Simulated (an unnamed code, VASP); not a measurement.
# One calculation of ZnS3, two programs

The input INCAR:

```
SYSTEM = ZnS3
  ALGO = Normal
  EDIFF = 1E-6
  EDIFFG = -0.04
  ENCUT = 600
  GGA = PE
  IBRION = 2
  ISIF = 3
  ISMEAR = 0
  LASPH = .True.
  LCHARG = .False.
  LREAL = .False.
  LWAVE = .False.
  NELM = 60
  NSW = 90
  PREC = Accurate
  SIGMA = 0.1
```

KPOINTS

```
k-points
0
Gamma
  4 4 4
  0 0 0
```

File POSCAR:

```
ZnS3
1.0
    4.3166166700      0.0000000000      0.0000000000
    0.0000000000      4.3166166700      0.0000000000
    0.0000000000      0.0000000000      4.3166166700
Zn S
1 3
Direct
    0.0000000000      0.0000000000      0.0000000000
    0.0000000000      0.5000000000      0.5000000000
    0.5000000000      0.0000000000      0.5000000000
    0.5000000000      0.5000000000      0.0000000000
```

Input for the unnamed code:

```yaml
crystal:
  lattice:
    - [4.31661667, 0.0, 0.0]
    - [0.0, 4.31661667, 0.0]
    - [0.0, 0.0, 4.31661667]
  atoms:
    - { symbol: Zn, position: [0.0, 0.0, 0.0] }
    - { symbol: S, position: [0.0, 0.5, 0.5] }
    - { symbol: S, position: [0.5, 0.0, 0.5] }
    - { symbol: S, position: [0.5, 0.5, 0.0] }
basis:
  ecutwfc: 420
kpoints:
  mp_grid: { grid: [4, 4, 4] }
hamiltonian:
  xc: pbe
scf:
  occupations: { method: gaussian, width: 0.1 }
  lower_state_search: "off"
output:
  forces: true
  stress: true
  eigenvalues: true
relax:
  adjacent_minimum: "off"
  f_tol: 0.04
  max_steps: 70
  cell: { stress_tol: 0.4 }
```

Change from the starting cell: species swapped into the YSn3 type (Pm-3m, No. 221).

Alike in both runs: task relaxation of cell and atoms; functional PBE; k mesh 4 × 4 × 4; occupations gaussian, width 0.1 eV; no spin polarisation.

```csv
,VASP,unnamed code
version,VASP 6.6.1,unnamed code
potentials or method,"VASP PAW PBE potentials, release 64 (Zn, S), cutoff 600 eV","scalar-relativistic, plane waves, PAW"
valence electrons in the cell,30,30
```

The unnamed code gave:

* gap on the k mesh at the Fermi level, each at its own relaxed structure (eV): none
* relaxed volume (Å³/atom): 16.91
* relaxed cell length with the largest relative difference (Å): 4.074

Estimate VASP's values.

gap on the k mesh at the Fermi level, each at its own relaxed structure (eV): none; relaxed volume (Å³/atom): 16.92; relaxed cell length with the largest relative difference (Å): 4.075.

A gap of «none» marks a metal or a gap that the smearing closes.

The k mesh is coarse, so the values compare programs but aren't converged. Noted on VASP's run: the volume moved by over 15 %.

Cost of the runs:

|  | unnamed code | VASP |
| --- | --- | --- |
| wall time | 8.6 s | not given |
| run on | 1 thread | 1 core |
| processor | Intel Xeon at 2.7 GHz | AMD EPYC 9R45 |
| launch command | `dft run input.yaml --threads 1 --pin off --max-ram 2560MiB --backend cpu --events-out ev --progress --plain --runs-dir out` | `mpirun -np 1 vasp_std > vasp.out` |

Each run was timed once on a shared host, so it is rough. The unnamed code's time covers its whole relaxation, of 5 steps. The unnamed code was a development build.
